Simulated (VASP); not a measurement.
**MoS2: single point with PBEsol+D3(BJ)**

MoS2:

```xyz
3
Lattice="1.5399 0.8268 5.7971 -1.5399 0.8268 5.7971 0.0000 -1.6537 5.7971" Properties=species:S:1:pos:R:3 pbc="T T T"
Mo    0.0000    0.0000    0.0000
S     0.0000    0.0000   13.2038
S     0.0000    0.0000    4.1873
```

```yaml
Program: VASP 6.6.1
Task: single point
Functional: PBEsol
Dispersion: D3(BJ)
Potentials_or_basis: VASP PAW PBE potentials, release 64 (Mo_sv, S)
Cutoff: 520 eV
k_mesh: 15 × 15 × 15
Occupations: gaussian, width 0.15 eV
Spin: no spin polarisation
```

The pressure is 14.6 GPa. The largest force is 1.059 eV/Å, the band gap on the k mesh is zero (bands 13 and 14 overlap by 0.60 eV) and the dispersion energy per atom is -0.447 eV.

Forces on the atoms (eV/Å):
```
Mo   0.000  0.000  0.000
S    0.000 -0.489  0.939
S    0.000  0.489 -0.939
```

Stress tensor (GPa, compression positive):
```
 3.83  0.00  0.00
 0.00 28.49 -5.67
 0.00 -5.67 11.57
```

Levels at points of the mesh, in eV from the Fermi level:
```csv
k point,band 9,band 10,band 11,band 12,band 13,band 14,band 15,band 16,band 17,band 18
"(0.00, 0.00, 0.00)",-3.21,-2.27,-1.34,-0.96,-0.27,0.41,1.01,3.42,3.94,6.80
```

Run time: 34 min on 1 thread of Intel(R) Xeon(R) Platinum 8488C (Sapphire Rapids), on a shared host, peak memory 0.89 GiB.

Caveat: the stress differs along the axes, from 4 to 28 GPa; the PAW data sets were made with another functional, which shifts forces and pressure a little.
